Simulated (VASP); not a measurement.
# CuSn16Se16 (a cell with a defect) in VASP: single point with PBE

Aim: the single point of CuSn16Se16 (a cell with a defect) with PBE.

Everything below comes from runs of VASP 6.6.1. Logs are shortened: lines on timing, memory, paths and dates and some standing lists are left out, and cuts for length are marked.

## 1. The cell of the first run

The cell holds a defect, 33 atoms: a = 11.812 Å, b = 8.416 Å, c = 9.117 Å, α = 90.00°, β = 90.00°, γ = 90.00°.

## 2. Single point, PBE, collinear spin

The input, INCAR:

```
  PREC = Accurate
  ENCUT = 520
  EDIFF = 1E-6
  ISMEAR = -1
  SIGMA = 0.01
  LREAL = Auto
  LASPH = True
  NELM = 200
  ALGO = Normal
  ISIF = 2
  LWAVE = False
  LCHARG = False
  ISPIN = 2
  MAGMOM = 0.02 0 0.09 0 0 0 0.01 0.01 0.01 0 0.06 0.01 0.01 0 0.01 0 0.03 0.02 0 0.01 0.02 0.01 0.01 0 0.03 0 0.02 0.01 0.01 0.02 0.01 0 0.03
  LORBIT = 11
  NUPDOWN = 1.0
  LMAXMIX = 4
  GGA = PE
  NBANDS = 192
  GGA_COMPAT = False
```

The input, KPOINTS:

```
Automatic mesh
0
Gamma
  1 1 1
```

The input, POSCAR:

```
CuSn16Se16
1.0
   11.8119576400      0.0000000000      0.0000000000
    0.0000000000      8.4159687000      0.0000000000
    0.0000000000      0.0000000000      9.1172328900
Sn Se Cu
16 16 1
Direct
    0.5741456250      0.3812211590      0.1536187087
    0.9127766406      0.1364697660      0.4156546258
    0.3772761548      0.0125410130      0.2236806004
    0.1391542752      0.3810450377     -0.0271482060
    0.6030347084      0.3759595254      0.6561407518
    0.8734044420      0.1550216072      0.9866723486
    0.3582080509      0.1047487409      0.7150156394
    0.1376488484      0.3793768761      0.4787725889
    0.6362870980      0.8836378977      0.2927752933
    0.8973587347      0.6157766903      0.4561067186
    0.3990766517      0.6575684903      0.3894509027
    0.1007654041      0.8513912389      0.0769424082
    0.6365369487      0.8985392162      0.7690594956
    0.8518169262      0.6124642569      1.0154956324
    0.3850124116      0.6463342338      0.7692402962
    0.0586667367      0.8764279223      0.6276820064
    0.1673818380      0.1491743701      0.1908737588
    0.7078798662      0.1066512317      0.5444593303
    0.3727856803      0.3667183965     -0.0669590291
    0.7905773529      0.3863955871      0.2839815965
    0.1292558755      0.1701385326      0.7312230489
    0.6536441199      0.0970813453      1.0460030747
    0.3635119463      0.3346143448      0.4691644507
    0.8024662484      0.3893160676      0.7984401848
    0.2119704267      0.5952695173      0.2218563465
    0.6892299115      0.6629517998      0.5547367223
    0.3049673062      0.8859619107     -0.0531167953
    0.8667948406      0.8614176848      0.2552571103
    0.1632016636      0.5987638861      0.7139076929
    0.6259219913      0.6725524725      1.0412209766
    0.2725724333      0.9151290990      0.4861763726
    0.8623149918      0.8756925614      0.8294712405
    0.3515759582      0.3372839091      0.2030819206
```

Potentials or basis: VASP PAW PBE potentials, release 64 (Sn_d, Se, Cu).

Run with:

```console
> cat potpaw_PBE.64/Sn_d/POTCAR potpaw_PBE.64/Se/POTCAR potpaw_PBE.64/Cu/POTCAR > POTCAR
> mpirun -np 1 vasp_gam > vasp.out
```

OUTCAR:

```text
PREC = Accurate
   ENCUT = 520
   EDIFF = 1E-6
   ISMEAR = -1
   LREAL = Auto
   LASPH = True
   NELM = 200
   ISIF = 2
   ISPIN = 2
   LORBIT = 11
   NUPDOWN = 1.0
   GGA = PE

 ion  position               nearest neighbor table
   1  0.574  0.381  0.154-  33 2.69  30 2.73  22 2.75  20 2.82  19 3.12
   2  0.913  0.136  0.416-  18 2.70  28 2.79  20 2.82  16 3.39   8 3.40
   3  0.377  0.013  0.224-  17 2.75  33 2.76  31 2.82  27 2.87   9 3.31  11 3.36
   4  0.139  0.381  0.973-  19 2.79  17 2.81  21 2.83  29 3.00  25 3.02   6 3.67
   5  0.603  0.376  0.656-  24 2.69  18 2.78  26 2.78  15 3.59   7 3.72
   6  0.873  0.155  0.987-  22 2.70  24 2.75  32 2.76   4 3.67
   7  0.358  0.105  0.715-  21 2.76  31 2.81  27 2.87  23 2.96  19 2.97   5 3.72  13 3.75
   8  0.138  0.379  0.479-  23 2.70  29 2.85  21 2.90  25 3.09   2 3.40  10 3.47
   9  0.636  0.884  0.293-  28 2.75  22 2.89  30 2.90  18 3.08  26 3.09   3 3.31  11 3.50
  10  0.897  0.616  0.456-  26 2.65  28 2.79  20 2.79  16 3.30   8 3.47
  11  0.399  0.658  0.389-  25 2.74  31 2.78  23 2.84  33 3.24   3 3.36  15 3.47   9 3.50
  12  0.101  0.851  0.077-  27 2.70  17 2.82  25 2.85  28 3.21  14 3.61
  13  0.637  0.899  0.769-  32 2.73  18 2.82  26 2.85  22 3.03  30 3.13  15 3.65   7 3.75
  14  0.852  0.612  0.015-  30 2.73  24 2.79  32 2.79  28 3.03  20 3.18  12 3.61
  15  0.385  0.646  0.769-  29 2.70  27 2.75  19 2.79  11 3.47   5 3.59  13 3.65
  16  0.059  0.876  0.628-  29 2.76  21 2.77  31 2.86  32 2.96  10 3.30   2 3.39
  17  0.167  0.149  0.191-  33 2.69   3 2.75   4 2.81  12 2.82
  18  0.708  0.107  0.544-   2 2.70   5 2.78  13 2.82   9 3.08
  19  0.373  0.367  0.933-  33 2.49   4 2.79  15 2.79   7 2.97   1 3.12
  20  0.791  0.386  0.284-  10 2.79   2 2.82   1 2.82  14 3.18
  21  0.129  0.170  0.731-   7 2.76  16 2.77   4 2.83   8 2.90
  22  0.654  0.097  0.046-   6 2.70   1 2.75   9 2.89  13 3.03
  23  0.364  0.335  0.469-  33 2.43   8 2.70  11 2.84   7 2.96
  24  0.802  0.389  0.798-   5 2.69   6 2.75  14 2.79
  25  0.212  0.595  0.222-  33 2.73  11 2.74  12 2.85   4 3.02   8 3.09
  26  0.689  0.663  0.555-  10 2.65   5 2.78  13 2.85   9 3.09
  27  0.305  0.886  0.947-  12 2.70  15 2.75   3 2.87   7 2.87
  28  0.867  0.861  0.255-   9 2.75  10 2.79   2 2.79  14 3.03  12 3.21
  29  0.163  0.599  0.714-  15 2.70  16 2.76   8 2.85   4 3.00
  30  0.626  0.673  0.041-  14 2.73   1 2.73   9 2.90  13 3.13
  31  0.273  0.915  0.486-  11 2.78   7 2.81   3 2.82  16 2.86
  32  0.862  0.876  0.829-  13 2.73   6 2.76  14 2.79  16 2.96
  33  0.352  0.337  0.203-  23 2.43  19 2.49   1 2.69  17 2.69  25 2.73   3 2.76  11 3.24

  LATTYP: Found a simple orthorhombic cell.
 ALAT       =     8.4159687000
 B/A-ratio  =     1.0833254275
 C/A-ratio  =     1.4035172968

  Lattice vectors:

 A1 = (   0.0000000000,   8.4159687000,   0.0000000000)
 A2 = (   0.0000000000,   0.0000000000,   9.1172328900)
 A3 = (  11.8119576400,   0.0000000000,   0.0000000000)

Analysis of symmetry for initial positions (statically):
=====================================================================
 Subroutine PRICEL returns:
 Original cell was already a primitive cell.

 Routine SETGRP: Setting up the symmetry group for a
 simple orthorhombic supercell.
[... 224 lines left out ...]
 Fermi energy:         5.6667115822

 spin component 1

 k-point     1 :       0.0000    0.0000    0.0000
  band No.  band energies     occupation
      1     -16.5258      1.00000
      2     -16.5206      1.00000
      3     -16.5148      1.00000
      4     -16.5008      1.00000
      5     -16.4866      1.00000
      6     -16.4698      1.00000
[... 169 lines left out ...]
    176       6.9747      0.00000
    177       7.0340      0.00000
 Fermi energy:         4.9284654027

 spin component 2

 k-point     1 :       0.0000    0.0000    0.0000
  band No.  band energies     occupation
      1     -16.5241      1.00000
      2     -16.5195      1.00000
      3     -16.5143      1.00000
      4     -16.5005      1.00000
      5     -16.4847      1.00000
      6     -16.4698      1.00000
[... 169 lines left out ...]
    176       6.9892      0.00000
    177       7.0646      0.00000
 [bands above 177 left out]

------------------------ aborting loop because EDIFF is reached ----------------------------------------

  FORCE on cell =-STRESS in cart. coord.  units (eV):
  Direction    XX          YY          ZZ          XY          YZ          ZX
  --------------------------------------------------------------------------------------
  -------------------------------------------------------------------------------------
  Total        4.2977663     25.1194040     13.5791686      1.8302914      0.7815242     -0.4977041
  in kB        7.5973886     44.4048975     24.0046138      3.2355028      1.3815417     -0.8798179
  external PRESSURE =      25.3356333 kB  Pullay stress =       0.0000000 kB

 VOLUME and BASIS-vectors are now :
 -----------------------------------------------------------------------------
  energy-cutoff  :      520.00
  volume of cell :      906.34
      direct lattice vectors                 reciprocal lattice vectors
    11.811957640  0.000000000  0.000000000     0.084659972  0.000000000  0.000000000
     0.000000000  8.415968700  0.000000000     0.000000000  0.118821735  0.000000000
     0.000000000  0.000000000  9.117232890     0.000000000  0.000000000  0.109682402

 POSITION                                       TOTAL-FORCE (eV/Angst)
 -----------------------------------------------------------------------------------
      6.78178      3.20835      1.40058        -0.010243      0.005667      0.008872
     10.78168      1.14853      3.78962         0.029980     -0.010597     -0.001400
      4.45637      0.10554      2.03935         0.014290     -0.009610      0.010327
      1.64368      3.20686      8.86972        -0.004805      0.019346      0.006892
      7.12302      3.16406      5.98219        -0.019994      0.005240     -0.000555
     10.31662      1.30466      8.99572         0.009473     -0.011944      0.003282
[... 25 lines left out ...]
     10.18563      7.36980      7.56248         0.001906     -0.006981     -0.012737
      4.15280      2.83857      1.85155         0.010146      0.020225     -0.016375
 -----------------------------------------------------------------------------------
    total drift:                                0.021337      0.011030      0.004582

  FREE ENERGIE OF THE ION-ELECTRON SYSTEM (eV)
  ---------------------------------------------------
  free  energy   TOTEN  =      -131.5883454696 eV

  energy  without entropy=     -131.5883454695  energy(sigma->0) =     -131.58834547

 total charge

# of ion       s       p       d       tot
------------------------------------------
    1        1.306   0.827  10.002  12.135
    2        1.325   0.789   9.990  12.103
    3        1.303   0.852   9.994  12.148
    4        1.321   0.760  10.006  12.087
    5        1.339   0.766   9.994  12.099
    6        1.311   0.817   9.996  12.123
[... 25 lines left out ...]
   32        1.484   2.317   0.030   3.831
   33        0.375   0.317   9.227   9.919
--------------------------------------------------
tot         45.242  49.959 169.658 264.859

 magnetization (x)

# of ion       s       p       d       tot
------------------------------------------
    1        0.014   0.005   0.002   0.021
    2       -0.000   0.005   0.001   0.006
    3        0.003   0.120   0.002   0.125
    4       -0.001   0.000   0.002   0.001
    5        0.001   0.001   0.000   0.002
    6       -0.000   0.004   0.000   0.004
[... 25 lines left out ...]
   32        0.000   0.003   0.000   0.004
   33        0.002   0.011   0.022   0.035
--------------------------------------------------
tot          0.083   0.387   0.052   0.523
```

stdout:

```text
POSCAR found type information on POSCAR SnSeCu
 POSCAR found :  3 types and      33 ions
 scaLAPACK will be used
 LDA part: xc-table for (Slater+PW92), standard interpolation
 POSCAR, INCAR and KPOINTS ok, starting setup
 FFT: planning ... GRIDC
 FFT: planning ... GRID_SOFT
 FFT: planning ... GRID
 WAVECAR not read
 entering main loop
```

It took 22 min on 1 thread of Intel Xeon 8259CL, shared host; peak memory 1.2 GiB.

What came out:

| Item | Value |
| --- | --- |
| Free energy | -131.5883 eV |
| Pressure | 2.5 GPa |
| Largest force | 0.032 eV/Å |
| Net moment | 1.00 μB per cell |
| Site moments | Sn +0.02, +0.01, +0.12, +0.00, -0.00, +0.08 (each value once); Se +0.03, +0.02, +0.00, +0.01, -0.00 (each value once); Cu +0.04 μB |
| Valence electrons inside the program's atomic spheres | Sn 12.13, 12.10, 12.15, 12.09, 12.12, 12.11, 12.14 (each value once); Se 3.82, 3.79, 3.83, 3.80, 3.84, 3.81 (each value once); Cu 9.92 |

Forces in eV/Å, atoms in the order of the input:
```
Sn  -0.010  0.006  0.009
Sn   0.030 -0.011 -0.001
Sn   0.014 -0.010  0.010
Sn  -0.005  0.019  0.007
Sn  -0.020  0.005 -0.001
Sn   0.009 -0.012  0.003
Sn   0.016  0.001 -0.001
Sn  -0.011  0.000 -0.008
Sn  -0.015  0.000  0.005
Sn   0.003 -0.001  0.007
Sn   0.017  0.007 -0.012
Sn  -0.017 -0.005  0.010
Sn   0.005  0.002 -0.010
Sn   0.013  0.006  0.004
Sn   0.002  0.002 -0.005
Sn  -0.013  0.001 -0.001
Se  -0.008 -0.010  0.002
Se  -0.010 -0.009  0.003
Se   0.001 -0.004 -0.006
Se  -0.003 -0.003 -0.011
Se  -0.012 -0.004  0.002
Se  -0.009  0.000  0.011
Se   0.005 -0.011  0.030
Se   0.014  0.005 -0.003
Se  -0.006 -0.006 -0.001
Se  -0.001  0.006  0.004
Se  -0.002  0.010 -0.005
Se   0.011  0.003 -0.019
Se  -0.010  0.000  0.002
Se  -0.001  0.000  0.002
Se  -0.001 -0.003  0.001
Se   0.002 -0.007 -0.013
Cu   0.010  0.020 -0.016
```

Caveat: the k points lie up to 0.75 Å⁻¹ apart; the total moment is fixed, so each spin has its own Fermi level and the state may be an excited one.
